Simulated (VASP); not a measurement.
Here is a VASP 6.6.1 calculation.

INCAR

```
SYSTEM = As
ALGO = Normal
EDIFF = 1E-7
EDIFFG = -0.05
ENCUT = 500
GGA = PE
GGA_COMPAT = .False.
IBRION = 2
ISIF = 3
ISMEAR = 0
LASPH = .True.
LCHARG = .False.
LREAL = .False.
LWAVE = .False.
NELM = 120
NELMIN = 4
NSW = 80
PREC = Accurate
SIGMA = 0.1
```

Contents of KPOINTS:

```
k-points
0
Gamma
  6 6 6
  0 0 0
```

Contents of POSCAR:

```
As
1.0
    3.5716584491      0.0000000000      0.0000000000
   -1.7858292245      3.0931469506      0.0000000000
    0.0000000000      0.0000000000      3.3946797847
As
2
Direct
    0.6666666667      0.3333333333      0.2500000000
    0.3333333333      0.6666666667      0.7500000000
```

Potentials or basis: VASP PAW PBE potentials, release 64 (As).

Run with:

```bash
$ cat potpaw_PBE.64/As/POTCAR > POTCAR
$ mpirun -np 1 vasp_std > vasp.out
```

(1) Estimate the relaxed volume.

(2) What does it give for the relaxed cell?

Answers

(1) 20.97 Å³/atom.

(2) a = 3.685 Å, b = 3.685 Å, c = 3.566 Å, α = 90.00°, β = 90.00°, γ = 120.00°.

Time and hardware: the PBE cell relaxation behind this (2 atoms in its input) took 24 s (wall time) on one MPI rank of AMD EPYC 7R13 (Zen 3). The host was shared with other jobs, which can slow a run.
